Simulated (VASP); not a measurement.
# Al7Ni8 (a cell with a defect) in VASP: notebook, part 2 of 2

VASP 6.6.1. The steps go on from the part before.

## 3. Relaxation of the atoms, PBE

Contents of INCAR:

```
SYSTEM = Al7Ni8
PREC     = Accurate       ! precision mode
ENCUT    = 520            ! plane-wave cutoff, eV
EDIFF    = 1E-7           ! SCF threshold, eV
ISMEAR   = 1              ! smearing method
SIGMA    = 0.1            ! smearing width, eV
LREAL    = .FALSE.        ! projectors in reciprocal space
LASPH    = .TRUE.         ! aspherical terms in the spheres
NELM     = 120            ! most SCF steps
ALGO     = Normal         ! electronic algorithm
ISIF     = 2              ! what is computed and relaxed
LWAVE    = .FALSE.        ! write WAVECAR
LCHARG   = .FALSE.        ! write CHGCAR
GGA      = PE             ! functional
IBRION   = 2              ! ionic algorithm
NSW      = 90             ! ionic steps
EDIFFG   = -0.02          ! ionic threshold
GGA_COMPAT= .FALSE.      
NELMIN   = 4
```

Contents of KPOINTS:

```
regular mesh
0
G
  3 3 3
  0 0 0
```

Contents of POSCAR:

```
Al7Ni8
1.0
    5.7842961100      0.0000000000      0.0000000000
    0.0000000000      5.7842961100      0.0000000000
    0.0000000000      0.0000000000      5.7842961100
Ni Al
8 7
Direct
    0.0000000000      0.0000000000      0.0000000000
    0.0000000000      0.0000000000      0.5000000000
    0.0000000000      0.5000000000      0.0000000000
    0.0000000000      0.5000000000      0.5000000000
    0.5000000000      0.0000000000      0.0000000000
    0.5000000000      0.0000000000      0.5000000000
    0.5000000000      0.5000000000      0.0000000000
    0.5000000000      0.5000000000      0.5000000000
    0.2500000000      0.2500000000      0.7500000000
    0.2500000000      0.7500000000      0.2500000000
    0.2500000000      0.7500000000      0.7500000000
    0.7500000000      0.2500000000      0.2500000000
    0.7500000000      0.2500000000      0.7500000000
    0.7500000000      0.7500000000      0.2500000000
    0.7500000000      0.7500000000      0.7500000000
```

Potentials or basis: VASP PAW PBE potentials, release 64 (Ni, Al).

Launch:

```bash
> cat potpaw_PBE.64/Ni/POTCAR potpaw_PBE.64/Al/POTCAR > POTCAR
> mpirun -np 1 vasp_std > vasp.out
```

OUTCAR:

```text
SYSTEM = Al7Ni8
   PREC = Accurate
   ENCUT = 520
   EDIFF = 1E-7
   ISMEAR = 1
   LREAL = .FALSE.
   LASPH = .TRUE.
   NELM = 120
   ISIF = 2
   GGA = PE
   IBRION = 2
   NSW = 90
   EDIFFG = -0.02
   NELMIN = 4

 ion  position               nearest neighbor table
   1  0.000  0.000  0.000-   9 2.50  10 2.50  11 2.50  12 2.50  13 2.50  14 2.50  15 2.50   3 2.89
                             5 2.89   2 2.89   2 2.89   3 2.89   5 2.89
   2  0.000  0.000  0.500-   9 2.50  10 2.50  11 2.50  12 2.50  13 2.50  14 2.50  15 2.50   4 2.89
                             6 2.89   1 2.89   1 2.89   4 2.89   6 2.89
   3  0.000  0.500  0.000-   9 2.50  10 2.50  11 2.50  12 2.50  13 2.50  14 2.50  15 2.50   4 2.89
                             7 2.89   1 2.89   4 2.89   1 2.89   7 2.89
   4  0.000  0.500  0.500-   9 2.50  10 2.50  11 2.50  12 2.50  13 2.50  14 2.50  15 2.50   3 2.89
                             8 2.89   2 2.89   3 2.89   2 2.89   8 2.89
   5  0.500  0.000  0.000-   9 2.50  10 2.50  11 2.50  12 2.50  13 2.50  14 2.50  15 2.50   6 2.89
                             7 2.89   1 2.89   6 2.89   7 2.89   1 2.89
   6  0.500  0.000  0.500-   9 2.50  10 2.50  11 2.50  12 2.50  13 2.50  14 2.50  15 2.50   5 2.89
                             8 2.89   2 2.89   5 2.89   8 2.89   2 2.89
   7  0.500  0.500  0.000-   9 2.50  10 2.50  11 2.50  12 2.50  13 2.50  14 2.50  15 2.50   5 2.89
                             8 2.89   3 2.89   8 2.89   5 2.89   3 2.89
   8  0.500  0.500  0.500-   9 2.50  10 2.50  11 2.50  12 2.50  13 2.50  14 2.50  15 2.50   6 2.89
                             7 2.89   4 2.89   7 2.89   6 2.89   4 2.89
   9  0.250  0.250  0.750-   1 2.50   2 2.50   3 2.50   4 2.50   5 2.50   6 2.50   7 2.50   8 2.50
                            11 2.89  13 2.89  11 2.89  13 2.89
  10  0.250  0.750  0.250-   1 2.50   2 2.50   3 2.50   4 2.50   5 2.50   6 2.50   7 2.50   8 2.50
                            11 2.89  14 2.89  11 2.89  14 2.89
  11  0.250  0.750  0.750-   1 2.50   2 2.50   3 2.50   4 2.50   5 2.50   6 2.50   7 2.50   8 2.50
                             9 2.89  10 2.89  15 2.89  10 2.89   9 2.89  15 2.89
  12  0.750  0.250  0.250-   1 2.50   2 2.50   3 2.50   4 2.50   5 2.50   6 2.50   7 2.50   8 2.50
                            13 2.89  14 2.89  13 2.89  14 2.89
  13  0.750  0.250  0.750-   1 2.50   2 2.50   3 2.50   4 2.50   5 2.50   6 2.50   7 2.50   8 2.50
                             9 2.89  12 2.89  15 2.89  12 2.89  15 2.89   9 2.89
  14  0.750  0.750  0.250-   1 2.50   2 2.50   3 2.50   4 2.50   5 2.50   6 2.50   7 2.50   8 2.50
                            10 2.89  12 2.89  15 2.89  15 2.89  12 2.89  10 2.89
  15  0.750  0.750  0.750-   1 2.50   2 2.50   3 2.50   4 2.50   5 2.50   6 2.50   7 2.50   8 2.50
[... 165 lines left out ...]
  volume/ion in A,a.u.               =      12.90        87.07
  Fermi-wavevector in a.u.,A,eV,Ry     =   1.318049  2.490751 23.636751  1.737252
  Thomas-Fermi vector in A             =   2.448046
   LORBIT       =      0    0 simple, 1 ext, 2 COOP (PROOUT), +10 PAW based schemes
   GGA     = PE    functional components
   LHFCALC =     F    Hartree Fock is set to
   AEXX    =    0.0000 exact exchange contribution
   IVDW    =     0    specifies the selected vdW correction
   LEPSILON=     F    determine dielectric tensor
   LRPA    =     F    only Hartree local field effects (RPA)
 conjugate gradient relaxation of ions
 non-spin polarized calculation
 Methfessel and Paxton  Order N= 1 SIGMA  =   0.10
  energy-cutoff  :      520.00
  volume of cell :      193.53
 maximum number of plane-waves:      5238
 NGX is ok and might be reduce to    48

--------------------------------------- Ionic step        1  -------------------------------------------

 number of electron     101.0000103 magnetization

 Free energy of the ion-electron system (eV)
  ---------------------------------------------------
  ext. energy  EPLUGINS =         0.00000000
  ---------------------------------------------------
  free energy    TOTEN  =       -77.93216988 eV

  energy without entropy =      -77.90182103  energy(sigma->0) =      -77.92205360

------------------------ aborting loop because EDIFF is reached ----------------------------------------

  FORCE on cell =-STRESS in cart. coord.  units (eV):
  Direction    XX          YY          ZZ          XY          YZ          ZX
  --------------------------------------------------------------------------------------
  -------------------------------------------------------------------------------------
  Total       -4.8158468     -4.8158468     -4.8158468     -0.0000000     -0.0000000     -0.0000000
  in kB      -39.8686653    -39.8686653    -39.8686653     -0.0000000     -0.0000000     -0.0000000
  external PRESSURE =     -39.8686653 kB  Pullay stress =       0.0000000 kB
[... 85 lines left out ...]
--------------------------------------- Ionic step        3  -------------------------------------------

 number of electron     101.0000094 magnetization

 Free energy of the ion-electron system (eV)
  ---------------------------------------------------
  ext. energy  EPLUGINS =         0.00000000
  ---------------------------------------------------
  free energy    TOTEN  =       -77.93332704 eV

  energy without entropy =      -77.90287083  energy(sigma->0) =      -77.92317497

 E-fermi :   8.9205     XC(G=0): -11.6601

 val. band max:        8.9051309641   @ k =   0.3333   0.3333   0.0000
 cond. band min:       8.9396991035   @ k =   0.3333   0.3333   0.0000
 fundamental gap:      0.0345681394
 Fermi energy:         8.9204600617

 k-point     1 :       0.0000    0.0000    0.0000
  band No.  band energies     occupation
      1      -1.7819      2.00000
      2       2.1070      2.00000
      3       2.1070      2.00000
      4       2.5125      2.00000
      5       2.5125      2.00000
      6       2.5125      2.00000
[... 283 lines left out ...]
  FREE ENERGIE OF THE ION-ELECTRON SYSTEM (eV)
  ---------------------------------------------------
  free  energy   TOTEN  =       -77.9333270439 eV

  energy  without entropy=      -77.9028708275  energy(sigma->0) =      -77.92317497

 reached required accuracy - stopping structural energy minimisation
```

OSZICAR:

```text
N       E                     dE             d eps       ncg     rms          rms(c)
DAV:   1     0.712466260240E+03    0.71247E+03   -0.41696E+04   480   0.191E+03
DAV:   2    -0.178617625303E+02   -0.73033E+03   -0.71217E+03   480   0.417E+02
DAV:   3    -0.861407066437E+02   -0.68279E+02   -0.63492E+02   496   0.154E+02
[... 27 lines left out ...]
DAV:   3    -0.779333771042E+02    0.59717E-04   -0.33335E-04   596   0.137E-01    0.538E-02
DAV:   4    -0.779333525544E+02    0.24550E-04   -0.21163E-04   652   0.135E-01    0.396E-02
DAV:   5    -0.779333269682E+02    0.25586E-04   -0.67003E-05   656   0.708E-02    0.283E-03
DAV:   6    -0.779333270639E+02   -0.95682E-07   -0.19640E-06   560   0.811E-03    0.245E-03
DAV:   7    -0.779333270439E+02    0.19998E-07   -0.11733E-07   268   0.268E-03
   3 F= -.77933327E+02 E0= -.77923175E+02  d E =-.115716E-02
```

Run time: 4.9 min. Hardware: 1 thread of Oxide Virtual Turin-like, shared host; peak memory 0.29 GiB.

Results:

```yaml
Free_energy: -77.9333 eV
Energy_gained_by_relaxing: 0.1 meV/atom
Ionic_steps: 3
Pressure_after_relaxing: -4.1 GPa
Band_gap_on_the_k_mesh: zero (an odd number of electrons rules out a gap without spin polarisation)
```

The path:
```tsv
step	energy change (eV)	largest force (eV/Å)	pressure (GPa)
1	0.0000	0.0386	-3.99
2	-0.0005	0.0292	-4.01
3	-0.0012	0.0007	-4.11
```

Final structure:
```xyz
15
Lattice="5.7843 0.0000 0.0000 0.0000 5.7843 0.0000 0.0000 0.0000 5.7843" Properties=species:S:1:pos:R:3 pbc="T T T"
Ni    0.0043    0.0043    0.0043
Ni    0.0043    0.0043    2.8878
Ni    0.0043    2.8878    0.0043
Ni    0.0043    2.8878    2.8878
Ni    2.8878    0.0043    0.0043
Ni    2.8878    0.0043    2.8878
Ni    2.8878    2.8878    0.0043
Ni    2.8878    2.8878    2.8878
Al    1.4461    1.4461    4.3382
Al    1.4461    4.3382    1.4461
Al    1.4461    4.3382    4.3382
Al    4.3382    1.4461    1.4461
Al    4.3382    1.4461    4.3382
Al    4.3382    4.3382    1.4461
Al    4.3382    4.3382    4.3382
```

Caveat: the k points lie up to 0.36 Å⁻¹ apart, too coarse for converged energies and pressures of a metal.

The gap in the log of VASP goes by the Fermi energy; the results here count the filled bands.